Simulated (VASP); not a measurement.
Here is a VASP 6.6.1 calculation.

File INCAR:

```
ALGO = Normal
EDIFF = 1E-6
ENCUT = 500
GGA = PE
GGA_COMPAT = False
ISIF = 2
ISMEAR = 1
LASPH = True
LCHARG = False
LREAL = False
LWAVE = False
NBANDS = 12
NELM = 120
PREC = Accurate
SIGMA = 0.1
```

KPOINTS

```
k-points
0
Gamma
  10 10 10
```

Contents of POSCAR:

```
In
1.0
   -1.6513894509      1.6513894509      2.5131451732
    1.6513894509     -1.6513894509      2.5131451732
    1.6513894509      1.6513894509     -2.5131451732
In
1
Direct
    0.0000000000      0.0000000000      0.0000000000
```

Potentials or basis: VASP PAW PBE potentials, release 64 (In_d).

The run is started by

```console
$ cat potpaw_PBE.64/In_d/POTCAR > POTCAR
$ mpirun -np 1 vasp_std > vasp.out
```

(1) Predict the pressure.

## Answers

(1) 0.0 GPa.

Run time: the PBE single point behind this needed 13 s on one MPI rank of Intel Xeon 6975P-C (Granite Rapids). The host was shared with other jobs.
